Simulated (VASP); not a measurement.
# ZrC in VASP: single point with PBE

Aim: the single point of ZrC with PBE.

All numbers are computed with VASP 6.6.1; they aren't measurements. Logs are shortened: lines on timing, memory, paths and dates and some standing lists are left out, and cuts for length are marked.

## 1. The cell of the first run

The typed cell holds 4 atoms: a = 5.086 Å, b = 3.117 Å, c = 3.430 Å, α = 90.00°, β = 90.00°, γ = 90.00°.

The cell was generated, and may not be a known phase.

## 2. Single point, PBE

INCAR

```
SYSTEM = ZrC
PREC = Accurate
ENCUT = 600
EDIFF = 1E-6
ISMEAR = 0
SIGMA = 0.2
LREAL = .False.
LASPH = .True.
NELM = 120
ALGO = Normal
ISIF = 2
LWAVE = .False.
LCHARG = .True.
GGA = PE
LELF = .True.
LVHAR = .True.
NBANDS = 24
GGA_COMPAT = .False.
```

KPOINTS

```
regular mesh
0
Gamma
  5 7 5
  0 0 0
```

POSCAR

```
ZrC
1.0
    5.0863195779      0.0000000000      0.0000000000
    0.0000000000      3.1174720067      0.0000000000
    0.0000000000      0.0000000000      3.4303258982
Zr C
2 2
Direct
    0.2500000000      0.0000000000      0.2500099718
    0.7500000000      0.0000000000      0.7499900282
    0.2500000000      0.5000000000      0.7498977219
    0.7500000000      0.5000000000      0.2501022781
```

Potentials or basis: VASP PAW PBE potentials, release 64 (Zr_sv, C).

Started as:

```bash
> cat potpaw_PBE.64/Zr_sv/POTCAR potpaw_PBE.64/C/POTCAR > POTCAR
> mpirun -np 1 vasp_std > vasp.out
```

OUTCAR:

```text
SYSTEM = ZrC
   PREC = Accurate
   ENCUT = 600
   EDIFF = 1E-6
   ISMEAR = 0
   LREAL = .False.
   LASPH = .True.
   NELM = 120
   ISIF = 2
   GGA = PE

 ion  position               nearest neighbor table
   1  0.250  0.000  0.250-   3 2.32   3 2.32   3 2.32   3 2.32   4 2.98   4 2.98   4 2.98   4 2.98
                             2 3.07   2 3.07   2 3.07   2 3.07
   2  0.750  0.000  0.750-   4 2.32   4 2.32   4 2.32   4 2.32   3 2.98   3 2.98   3 2.98   3 2.98
                             1 3.07   1 3.07   1 3.07   1 3.07
   3  0.250  0.500  0.750-   1 2.32   1 2.32   1 2.32   1 2.32   2 2.98   2 2.98   2 2.98   2 2.98

   4  0.750  0.500  0.250-   2 2.32   2 2.32   2 2.32   2 2.32   1 2.98   1 2.98   1 2.98   1 2.98

  LATTYP: Found a simple orthorhombic cell.
 ALAT       =     3.1174720067
 B/A-ratio  =     1.1003549962
 C/A-ratio  =     1.6315526064

  Lattice vectors:

 A1 = (   0.0000000000,   3.1174720067,   0.0000000000)
 A2 = (   0.0000000000,   0.0000000000,   3.4303258982)
 A3 = (   5.0863195779,   0.0000000000,   0.0000000000)

Analysis of symmetry for initial positions (statically):
=====================================================================
 Subroutine PRICEL returns:
 Original cell was already a primitive cell.

 Routine SETGRP: Setting up the symmetry group for a
 simple orthorhombic supercell.

 Subroutine GETGRP returns: Found  8 space group operations
 (whereof  4 operations were pure point group operations)
 out of a pool of  8 trial point group operations.

The static configuration has the point symmetry C_2h.
 The point group associated with its full space group is D_2h.

Analysis of symmetry for dynamics (positions and initial velocities):
=====================================================================
 Subroutine PRICEL returns:
 Original cell was already a primitive cell.

 Routine SETGRP: Setting up the symmetry group for a
 simple orthorhombic supercell.

 Subroutine GETGRP returns: Found  8 space group operations
 (whereof  4 operations were pure point group operations)
 out of a pool of  8 trial point group operations.

The dynamic configuration has the point symmetry C_2h.
 The point group associated with its full space group is D_2h.

 Subroutine INISYM returns: Found  8 space group operations
 (whereof  4 operations are pure point group operations),
 and found     1 'primitive' translations

----------------------------------------------------------------------------------------

                                     Primitive cell

  volume of cell :      54.3928

  direct lattice vectors                    reciprocal lattice vectors
     5.086319578  0.000000000  0.000000000     0.196605814  0.000000000  0.000000000
     0.000000000  3.117472007  0.000000000     0.000000000  0.320772728  0.000000000
     0.000000000  0.000000000  3.430325898     0.000000000  0.000000000  0.291517491

  length of vectors
     5.086319578  3.117472007  3.430325898     0.196605814  0.320772728  0.291517491

  position of ions in fractional coordinates (direct lattice)
     0.250000000  0.000000000  0.250009972
     0.750000000  0.000000000  0.749990028
     0.250000000  0.500000000  0.749897722
     0.750000000  0.500000000  0.250102278

  ion indices of the primitive-cell ions
   primitive index   ion index
                 1           1
                 2           2
                 3           3
                 4           4

----------------------------------------------------------------------------------------

 KPOINTS: regular mesh

Automatic generation of k-mesh.
 Grid dimensions read from file:
 generate k-points for:    5    7    5

 Generating k-lattice:

  Cartesian coordinates                     Fractional coordinates (reciprocal lattice)
     0.039321163  0.000000000  0.000000000     0.200000000  0.000000000  0.000000000
     0.000000000  0.045824675  0.000000000     0.000000000  0.142857143  0.000000000
     0.000000000  0.000000000  0.058303498     0.000000000  0.000000000  0.200000000

  Length of vectors
     0.039321163  0.045824675  0.058303498

  Shift w.r.t. Gamma in fractional coordinates (k-lattice)
     0.000000000  0.000000000  0.000000000

 Subroutine IBZKPT returns following result:
 ===========================================

 Found     36 irreducible k-points:

 Following reciprocal coordinates:
            Coordinates               Weight
  0.000000  0.000000  0.000000      1.000000
  0.200000  0.000000  0.000000      2.000000
  0.400000  0.000000  0.000000      2.000000
  0.000000  0.142857  0.000000      2.000000
  0.200000  0.142857  0.000000      4.000000
  0.400000  0.142857  0.000000      4.000000
[... 16 lines left out ...]
  0.200000  0.428571  0.200000      8.000000
  0.400000  0.428571  0.200000      8.000000
 [... further k-points ...]
   k-points           NKPTS =     36   k-points in BZ     NKDIM =     36   number of bands    NBANDS=     24
   number of dos      NEDOS =    301   number of ions     NIONS =      4
   total plane-waves  NPLWV =  32928
   dimension x,y,z NGX =    42 NGY =   28 NGZ =   28
   dimension x,y,z NGXF=    84 NGYF=   56 NGZF=   56
   ions per type =               2   2
   NGX,Y,Z   is equivalent  to a cutoff of  13.73, 14.93, 13.57 a.u.
   NGXF,Y,Z  is equivalent  to a cutoff of  27.46, 29.86, 27.14 a.u.
 SYSTEM =  ZrC
   PREC   = accura    normal or accurate (medium, high low for compatibility)
   ISTART =      0    job   : 0-new  1-cont  2-samecut
   ICHARG =      2    charge: 1-file 2-atom 10-const
   ISPIN  =      1    spin polarized calculation?
   LNONCOLLINEAR =      F non collinear calculations
   LSORBIT =      F    spin-orbit coupling
   LASPH  =      T    aspherical Exc in radial PAW
   ENCUT  =  600.0 eV  44.10 Ry    6.64 a.u.  10.16  6.23  6.85*2*pi/ulx,y,z
   NELM   =    120;   NELMIN=  2; NELMDL= -5     # of ELM steps
   EDIFF  = 0.1E-05   stopping-criterion for ELM
   LREAL  =      F    real-space projection
   EDIFFG = 0.1E-04   stopping-criterion for IOM
   NSW    =      0    number of steps for IOM
   IBRION =     -1    ionic relax: 0-MD 1-quasi-New 2-CG
   NFREE  =      0    steps in history (QN), initial steepest desc. (CG)
   ISIF   =      2    stress and relaxation
   ISYM   =      2    0-nonsym 1-usesym 2-fastsym
   POTIM  = 0.5000    time-step for ionic-motion
   TEBEG  =    0.0;   TEEND  =   0.0 temperature during run
   PSTRESS=    0.0 pullay stress
   NELECT =      32.0000    total number of electrons
   NUPDOWN=      -1.0000    fix difference up-down
   EMIN   =  10.00;   EMAX   =-10.00  energy-range for DOS
   EFERMI =   0.00;   METHOD = LEGACY
   ISMEAR =     0;   SIGMA  =   0.20  broadening in eV -4-tet -1-fermi 0-gaus
   EFERMI_NEDOS =   21; number of points for ismear=-14 and -15
   IALGO  =     38    algorithm
   IMIX   =      4    mixing-type and parameters
     AMIX     =   0.40;   BMIX     =  1.00
     AMIX_MAG =   1.60;   BMIX_MAG =  1.00
  volume/ion in A,a.u.               =      13.60        91.77
  Fermi-wavevector in a.u.,A,eV,Ry     =   1.371758  2.592247 25.602370  1.881721
  Thomas-Fermi vector in A             =   2.497426
   LORBIT       =      0    0 simple, 1 ext, 2 COOP (PROOUT), +10 PAW based schemes
   GGA     = PE    functional components
   LHFCALC =     F    Hartree Fock is set to
   AEXX    =    0.0000 exact exchange contribution
   IVDW    =     0    specifies the selected vdW correction
   LEPSILON=     F    determine dielectric tensor
   LRPA    =     F    only Hartree local field effects (RPA)
 non-spin polarized calculation
 Gauss-broadening in eV      SIGMA  =   0.20
  energy-cutoff  :      600.00
  volume of cell :       54.39
 maximum number of plane-waves:      1830
 NGX is ok and might be reduce to    42

 number of electron      32.0000000 magnetization

 Free energy of the ion-electron system (eV)
  ---------------------------------------------------
  ext. energy  EPLUGINS =         0.00000000
  ---------------------------------------------------
  free energy    TOTEN  =       -35.43902626 eV

  energy without entropy =      -35.41243031  energy(sigma->0) =      -35.42572828

 E-fermi :   9.4897     XC(G=0): -11.9112

 val. band max:        9.4697154359   @ k =   0.4000   0.4286   0.4000
 cond. band min:       9.5130555496   @ k =   0.0000   0.2857   0.0000
 fundamental gap:      0.0433401137
 Fermi energy:         9.4896795521

 k-point     1 :       0.0000    0.0000    0.0000
  band No.  band energies     occupation
      1     -39.1449      2.00000
      2     -38.9816      2.00000
      3     -17.8631      2.00000
      4     -17.1433      2.00000
      5     -16.8582      2.00000
      6     -16.8090      2.00000
[... 16 lines left out ...]
     23      13.5325      0.00000
     24      14.1594      0.00000

 k-point     2 :       0.2000    0.0000    0.0000
  band No.  band energies     occupation
      1     -39.1296      2.00000
      2     -38.9975      2.00000
      3     -17.7736      2.00000
      4     -17.1095      2.00000
      5     -16.9616      2.00000
      6     -16.8126      2.00000
[... 16 lines left out ...]
     23      13.4157      0.00000
     24      14.1051      0.00000

 k-point     3 :       0.4000    0.0000    0.0000
  band No.  band energies     occupation
      1     -39.0892      2.00000
      2     -39.0387      2.00000
      3     -17.5336      2.00000
      4     -17.2240      2.00000
      5     -17.0197      2.00000
      6     -16.9064      2.00000
[... 16 lines left out ...]
     23      13.1266      0.00000
     24      13.8532      0.00000
[... 514 lines left out ...]
 k-point    23 :       0.2000    0.4286    0.2000
  band No.  band energies     occupation
      1     -39.0420      2.00000
      2     -38.9384      2.00000
      3     -17.6271      2.00000
      4     -17.5010      2.00000
      5     -17.3278      2.00000
      6     -17.0680      2.00000
[... 16 lines left out ...]
     23      15.4268      0.00000
     24      15.8457      0.00000

 k-point    24 :       0.4000    0.4286    0.2000
  band No.  band energies     occupation
      1     -39.0102      2.00000
      2     -38.9706      2.00000
      3     -17.5047      2.00000
      4     -17.4483      2.00000
      5     -17.3809      2.00000
      6     -17.3021      2.00000
[... 16 lines left out ...]
     23      15.0807      0.00000
     24      15.2788      0.00000

 [... further k-points ...]

------------------------ aborting loop because EDIFF is reached ----------------------------------------

  FORCE on cell =-STRESS in cart. coord.  units (eV):
  Direction    XX          YY          ZZ          XY          YZ          ZX
  --------------------------------------------------------------------------------------
  -------------------------------------------------------------------------------------
  Total        0.0303083      0.0646780      0.0808039      0.0000000      0.0000000      0.0000000
  in kB        0.8927507      1.9051356      2.3801333      0.0000000      0.0000000      0.0000000
  external PRESSURE =       1.7260065 kB  Pullay stress =       0.0000000 kB

 VOLUME and BASIS-vectors are now :
 -----------------------------------------------------------------------------
  energy-cutoff  :      600.00
  volume of cell :       54.39
      direct lattice vectors                 reciprocal lattice vectors
     5.086319578  0.000000000  0.000000000     0.196605814  0.000000000  0.000000000
     0.000000000  3.117472007  0.000000000     0.000000000  0.320772728  0.000000000
     0.000000000  0.000000000  3.430325898     0.000000000  0.000000000  0.291517491

 POSITION                                       TOTAL-FORCE (eV/Angst)
 -----------------------------------------------------------------------------------
      1.27158      0.00000      0.85762         0.000000     -0.000000     -0.003987
      3.81474      0.00000      2.57271        -0.000000     -0.000000      0.003987
      1.27158      1.55874      2.57239         0.000000     -0.000000      0.004252
      3.81474      1.55874      0.85793         0.000000      0.000000     -0.004252
 -----------------------------------------------------------------------------------
    total drift:                                0.000000     -0.000000     -0.000000

  FREE ENERGIE OF THE ION-ELECTRON SYSTEM (eV)
  ---------------------------------------------------
  free  energy   TOTEN  =       -35.4390262567 eV

  energy  without entropy=      -35.4124303127  energy(sigma->0) =      -35.42572828
```

It took 56 s on 1 thread of Intel Xeon 8481C, shared host; peak memory 0.2 GiB.

What came out:

| Quantity | Value |
| --- | --- |
| Free energy | -35.4390 eV |
| Pressure | 0.2 GPa |
| Largest force | 0.004 eV/Å |
| Band gap on the k mesh | zero (bands 16 and 17 overlap by 0.66 eV) |

Forces on the atoms (eV/Å):
```
Zr   0.000  0.000 -0.004
Zr   0.000  0.000  0.004
C    0.000  0.000  0.004
C    0.000  0.000 -0.004
```

Caveat: the k points lie up to 0.37 Å⁻¹ apart, too coarse for converged energies and pressures of a metal.

The gap in the log of VASP goes by the Fermi energy; the results here count the filled bands.